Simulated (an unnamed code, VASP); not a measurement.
One calculation of Mg, two programs

Contents of POSCAR:

```
Mg
1.0
    3.2093000000      0.0000000000      0.0000000000
   -1.6046500000      2.7793353300      0.0000000000
    0.0000000000      0.0000000000      5.2103000000
Mg
2
Direct
    0.3333333300      0.6666666700      0.2500000000
    0.6666666700      0.3333333300      0.7500000000
```

File INCAR.step1:

```
SYSTEM = Mg
PREC = Accurate
ENCUT = 520
ISMEAR = 0
SIGMA = 0.1
LREAL = .FALSE.
LASPH = .TRUE.
NELM = 60
NBANDS = 9
GGA = PE
ALGO = Normal
EDIFF = 1E-4
LWAVE = .TRUE.
LCHARG = .FALSE.
```

The input INCAR.step2:

```
SYSTEM = Mg
PREC = Accurate
ENCUT = 520
EDIFF = 1E-6
ISMEAR = 0
SIGMA = 0.1
LREAL = .FALSE.
LASPH = .TRUE.
NELM = 60
ALGO = Normal
ISIF = 2
LWAVE = .FALSE.
LCHARG = .TRUE.
METAGGA = R2SCAN
LMIXTAU = .TRUE.
LELF = .TRUE.
LVHAR = .TRUE.
NBANDS = 9
ISTART = 1
```

KPOINTS

```
regular mesh
0
G
  6 6 4
  0 0 0
```

Input for the unnamed code:

```yaml
crystal:
  lattice:
    - [3.2093, 0.0, 0.0]
    - [-1.60465, 2.77933533, 0.0]
    - [0.0, 0.0, 5.2103]
  atoms:
    - { symbol: Mg, position: [0.33333333, 0.66666667, 0.25] }
    - { symbol: Mg, position: [0.66666667, 0.33333333, 0.75] }
basis:
  ecutwfc: 600.0
kpoints:
  mp_grid: { grid: [6, 6, 4] }
hamiltonian:
  xc: r2scan
  pseudopotentials: { kind: paw, paw: { folder: soft_1 } }
scf:
  occupations: { method: gaussian, width: 0.1 }
output:
  forces: true
  stress: true
  eigenvalues: true
```

Alike in both runs: task single point; functional r2SCAN; k mesh 6 × 6 × 4; occupations gaussian, width 0.1 eV; no spin polarisation.

|  | VASP | unnamed code |
| --- | --- | --- |
| version | VASP 6.6.1 | unnamed code |
| potentials or method | VASP PAW PBE potentials, release 64 (Mg) | scalar-relativistic, plane waves, PAW |
| plane-wave cutoff (eV) | 520 | 600 |
| valence electrons in the cell | 4 | 20 |

The unnamed code gave:

```
gap on the k mesh at the Fermi level (eV)                     : none
pressure (GPa)                                                : -0.9
traceless stress, the component that is largest in VASP (GPa) : 0.53
```

**Question.** Estimate VASP's values.

**Answer.** gap on the k mesh at the Fermi level (eV): none; pressure (GPa): -1.2; traceless stress, the component that is largest in VASP (GPa): 0.51.

VASP's potentials were made for PBE, not for r2SCAN. A gap of «none» marks a metal or a gap that the smearing closes. VASP's potentials hold 4 valence electrons a cell and the unnamed code's 20, so a difference there can come from the potentials and not from the codes.

The k mesh is coarse, so the values compare programs but aren't converged.

Time and hardware:

- unnamed code: 1 s of wall time on 4 threads of an Intel Xeon 6975P-C (Granite Rapids), started by `dft run input.yaml --threads 4 --pin off --max-ram 10240MiB --backend cpu --events-out ev --progress --plain --runs-dir out`.

Each run was timed once on a shared host, so it is rough. A run may also have computed things that aren't shown. The unnamed code was a development build.
